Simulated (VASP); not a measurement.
# Ge4S (Cmmm) in VASP: single point with PBE

Aim: the single point of Ge4S with PBE.

Program: VASP 6.6.1. These are calculated values, not measurements. Logs are shortened: lines on timing, memory, paths and dates and some standing lists are left out, and cuts for length are marked.

## (1) The cell of the first run

It takes space group Cmmm (No. 65, orthorhombic). Conventional cell: a = 4.447 Å, b = 7.540 Å, c = 7.328 Å, α = 90.00°, β = 90.00°, γ = 90.00°. Ge (site symmetry m) has 4 Ge at 2.53 to 2.88 Å and 1 S at 2.56 Å within 3.3 Å. Within 3.4 Å of S (site symmetry mmm) lie 4 Ge at 2.56 Å.

The cell was generated, and may not be a known phase.

## (2) Single point, PBE

The input, INCAR:

```
  PREC = Accurate
  ENCUT = 500
  EDIFF = 1E-6
  ISMEAR = 0
  SIGMA = 0.2
  LREAL = False
  LASPH = True
  NELM = 120
  ALGO = Normal
  ISIF = 2
  LWAVE = False
  LCHARG = True
  GGA = PE
  LELF = True
  LVHAR = True
  NBANDS = 39
  GGA_COMPAT = False
```

The input, KPOINTS:

```
Automatic mesh
0
Gamma
  4 4 3
```

The input, POSCAR:

```
Ge4S
1.0
    2.2232547280     -3.7702419363      0.0000000000
    2.2232547280      3.7702419363      0.0000000000
    0.0000000000      0.0000000000      7.3277622654
Ge S
4 1
Direct
    0.8324365577      0.1675634423      0.6967916241
    0.1675634423      0.8324365577      0.6967916241
    0.8324365577      0.1675634423      0.3032083759
    0.1675634423      0.8324365577      0.3032083759
    0.0000000000      0.0000000000      0.0000000000
```

Potentials or basis: VASP PAW PBE potentials, release 64 (Ge_d, S).

The run is started by

```
> cat potpaw_PBE.64/Ge_d/POTCAR potpaw_PBE.64/S/POTCAR > POTCAR
> mpirun -np 1 vasp_std > vasp.out
```

OUTCAR:

```text
PREC = Accurate
   ENCUT = 500
   EDIFF = 1E-6
   ISMEAR = 0
   LREAL = False
   LASPH = True
   NELM = 120
   ISIF = 2
   GGA = PE

 ion  position               nearest neighbor table
   1  0.832  0.168  0.697-   2 2.53   2 2.55   2 2.55   5 2.56   3 2.88
   2  0.168  0.832  0.697-   1 2.53   1 2.55   1 2.55   5 2.56   4 2.88
   3  0.832  0.168  0.303-   4 2.53   4 2.55   4 2.55   5 2.56   1 2.88
   4  0.168  0.832  0.303-   3 2.53   3 2.55   3 2.55   5 2.56   2 2.88
   5  0.000  0.000  0.000-   1 2.56   2 2.56   3 2.56   4 2.56

  LATTYP: Found a base centered orthorhombic cell.
 ALAT       =     4.4465094560
 B/A-ratio  =     1.6958209461
 C/A-ratio  =     1.6479808123

  Lattice vectors:

 A1 = (   2.2232547280,  -3.7702419363,   0.0000000000)
 A2 = (   2.2232547280,   3.7702419363,   0.0000000000)
 A3 = (   0.0000000000,   0.0000000000,   7.3277622654)

Analysis of symmetry for initial positions (statically):
=====================================================================
 Subroutine PRICEL returns:
 Original cell was already a primitive cell.

 Routine SETGRP: Setting up the symmetry group for a
 base centered orthorhombic supercell.

 Subroutine GETGRP returns: Found  8 space group operations
 (whereof  8 operations were pure point group operations)
 out of a pool of  8 trial point group operations.

The static configuration has the point symmetry D_2h.

Analysis of symmetry for dynamics (positions and initial velocities):
=====================================================================
 Subroutine PRICEL returns:
 Original cell was already a primitive cell.

 Routine SETGRP: Setting up the symmetry group for a
 base centered orthorhombic supercell.

 Subroutine GETGRP returns: Found  8 space group operations
 (whereof  8 operations were pure point group operations)
 out of a pool of  8 trial point group operations.

The dynamic configuration has the point symmetry D_2h.

 Subroutine INISYM returns: Found  8 space group operations
 (whereof  8 operations are pure point group operations),
 and found     1 'primitive' translations

----------------------------------------------------------------------------------------

[... 83 lines left out ...]
   LSORBIT =      F    spin-orbit coupling
   LASPH  =      T    aspherical Exc in radial PAW
   ENCUT  =  500.0 eV  36.75 Ry    6.06 a.u.   7.98  7.98 13.36*2*pi/ulx,y,z
   NELM   =    120;   NELMIN=  2; NELMDL= -5     # of ELM steps
   EDIFF  = 0.1E-05   stopping-criterion for ELM
   LREAL  =      F    real-space projection
   EDIFFG = 0.1E-04   stopping-criterion for IOM
   NSW    =      0    number of steps for IOM
   IBRION =     -1    ionic relax: 0-MD 1-quasi-New 2-CG
   NFREE  =      0    steps in history (QN), initial steepest desc. (CG)
   ISIF   =      2    stress and relaxation
   ISYM   =      2    0-nonsym 1-usesym 2-fastsym
   POTIM  = 0.5000    time-step for ionic-motion
   TEBEG  =    0.0;   TEEND  =   0.0 temperature during run
   PSTRESS=    0.0 pullay stress
   NELECT =      62.0000    total number of electrons
   NUPDOWN=      -1.0000    fix difference up-down
   EMIN   =  10.00;   EMAX   =-10.00  energy-range for DOS
   EFERMI =   0.00;   METHOD = LEGACY
   ISMEAR =     0;   SIGMA  =   0.20  broadening in eV -4-tet -1-fermi 0-gaus
   EFERMI_NEDOS =   21; number of points for ismear=-14 and -15
   IALGO  =     38    algorithm
   IMIX   =      4    mixing-type and parameters
     AMIX     =   0.40;   BMIX     =  1.00
     AMIX_MAG =   1.60;   BMIX_MAG =  1.00
  volume/ion in A,a.u.               =      24.57       165.80
  Fermi-wavevector in a.u.,A,eV,Ry     =   1.303423  2.463113 23.115103  1.698912
  Thomas-Fermi vector in A             =   2.434426
   LORBIT       =      0    0 simple, 1 ext, 2 COOP (PROOUT), +10 PAW based schemes
   GGA     = PE    functional components
   LHFCALC =     F    Hartree Fock is set to
   AEXX    =    0.0000 exact exchange contribution
   IVDW    =     0    specifies the selected vdW correction
   LEPSILON=     F    determine dielectric tensor
   LRPA    =     F    only Hartree local field effects (RPA)
 non-spin polarized calculation
 Gauss-broadening in eV      SIGMA  =   0.20
  energy-cutoff  :      500.00
  volume of cell :      122.85
 maximum number of plane-waves:      3138
   NGX = 15   NGY = 15   NGZ = 27

 number of electron      62.0000016 magnetization

 Free energy of the ion-electron system (eV)
  ---------------------------------------------------
  ext. energy  EPLUGINS =         0.00000000
  ---------------------------------------------------
  free energy    TOTEN  =       -21.09966945 eV

  energy without entropy =      -21.07791663  energy(sigma->0) =      -21.08879304

 E-fermi :   3.6456     XC(G=0):  -9.3511

 val. band max:        3.4590378712   @ k =   0.0000   0.0000   0.3333
 cond. band min:       3.6828858488   @ k =   0.0000   0.0000   0.0000
 fundamental gap:      0.2238479776
 Fermi energy:         3.6455661521

 k-point     1 :       0.0000    0.0000    0.0000
  band No.  band energies     occupation
      1     -20.9584      2.00000
      2     -20.9015      2.00000
      3     -20.8935      2.00000
      4     -20.8775      2.00000
      5     -20.8748      2.00000
      6     -20.8527      2.00000
[... 577 lines left out ...]
     38      10.3859      0.00000
     39      10.5674      0.00000

------------------------ aborting loop because EDIFF is reached ----------------------------------------

  FORCE on cell =-STRESS in cart. coord.  units (eV):
  Direction    XX          YY          ZZ          XY          YZ          ZX
  --------------------------------------------------------------------------------------
  -------------------------------------------------------------------------------------
  Total       -0.1188937      0.3179763      0.1086076      0.0000000      0.0000000      0.0000000
  in kB       -1.5506356      4.1471092      1.4164819      0.0000000      0.0000000      0.0000000
  external PRESSURE =       1.3376518 kB  Pullay stress =       0.0000000 kB

 VOLUME and BASIS-vectors are now :
 -----------------------------------------------------------------------------
  energy-cutoff  :      500.00
  volume of cell :      122.85
      direct lattice vectors                 reciprocal lattice vectors
     2.223254728 -3.770241936  0.000000000     0.224895507 -0.132617484  0.000000000
     2.223254728  3.770241936  0.000000000     0.224895507  0.132617484  0.000000000
     0.000000000  0.000000000  7.327762265     0.000000000  0.000000000  0.136467309

 POSITION                                       TOTAL-FORCE (eV/Angst)
 -----------------------------------------------------------------------------------
      2.22325     -2.50673      5.10592         0.000000      0.007416     -0.001937
      2.22325      2.50673      5.10592         0.000000     -0.007416     -0.001937
      2.22325     -2.50673      2.22184         0.000000      0.007416      0.001937
      2.22325      2.50673      2.22184         0.000000     -0.007416      0.001937
      0.00000      0.00000      0.00000        -0.000000      0.000000      0.000000
 -----------------------------------------------------------------------------------
    total drift:                               -0.000000     -0.000000      0.000000

  FREE ENERGIE OF THE ION-ELECTRON SYSTEM (eV)
  ---------------------------------------------------
  free  energy   TOTEN  =       -21.0996694471 eV

  energy  without entropy=      -21.0779166304  energy(sigma->0) =      -21.08879304
```

OSZICAR:

```text
N       E                     dE             d eps       ncg     rms          rms(c)
DAV:   1     0.623426885115E+03    0.62343E+03   -0.29701E+04  1292   0.383E+03
DAV:   2     0.920003103130E+02   -0.53143E+03   -0.51205E+03  1092   0.929E+02
DAV:   3    -0.139049838261E+02   -0.10591E+03   -0.10301E+03  1197   0.216E+02
DAV:   4    -0.211344684767E+02   -0.72295E+01   -0.71391E+01  1304   0.637E+01
DAV:   5    -0.213309992248E+02   -0.19653E+00   -0.19646E+00  1242   0.116E+01    0.763E+00
DAV:   6    -0.211232523185E+02    0.20775E+00   -0.45930E-01  1435   0.431E+00    0.494E+00
DAV:   7    -0.210977456417E+02    0.25507E-01   -0.20890E-01  1468   0.248E+00    0.109E+00
DAV:   8    -0.210986529392E+02   -0.90730E-03   -0.27718E-02  1298   0.121E+00    0.293E-01
DAV:   9    -0.210992432169E+02   -0.59028E-03   -0.42789E-03  1278   0.368E-01    0.137E-01
DAV:  10    -0.210995027285E+02   -0.25951E-03   -0.59940E-04  1316   0.138E-01    0.587E-02
DAV:  11    -0.210996591845E+02   -0.15646E-03   -0.23686E-04  1314   0.724E-02    0.157E-02
DAV:  12    -0.210996640030E+02   -0.48185E-05   -0.21058E-05  1233   0.267E-02    0.114E-02
DAV:  13    -0.210996695059E+02   -0.55029E-05   -0.14537E-05   973   0.142E-02    0.747E-03
DAV:  14    -0.210996694471E+02    0.58741E-07   -0.54634E-07   837   0.573E-03
   1 F= -.21099669E+02 E0= -.21088793E+02  d E =-.217528E-01
```

It took 64 s on 1 thread of Intel Xeon (Emerald Rapids), shared host; peak memory 0.24 GiB.

What came out:

```yaml
Free_energy: -21.0997 eV
Pressure: 0.1 GPa
Largest_force: 0.008 eV/Å
Band_gap_on_the_k_mesh: zero (bands 31 and 32 overlap by 0.93 eV)
```

Forces in eV/Å, atoms in the order of the input:
```
Ge   0.000  0.007 -0.002
Ge   0.000 -0.007 -0.002
Ge   0.000  0.007  0.002
Ge   0.000 -0.007  0.002
S    0.000  0.000  0.000
```

Levels at points of the mesh, in eV from the Fermi level:
```tsv
k point	band 28	band 29	band 30	band 31	band 32	band 33	band 34	band 35
(0.00, 0.00, 0.00)	-1.83	-1.74	-1.60	-1.39	-0.66	0.04	2.59	3.12
(0.50, 0.00, 0.00)	-2.89	-2.57	-0.55	-0.42	0.43	0.78	2.42	3.82
(0.50, 0.50, 0.00)	-1.92	-1.05	-0.90	-0.65	1.03	1.20	1.22	2.29
```

Caveat: the k points lie up to 0.41 Å⁻¹ apart, too coarse for converged energies and pressures of a metal.

The gap in the log of VASP goes by the Fermi energy; the results here count the filled bands.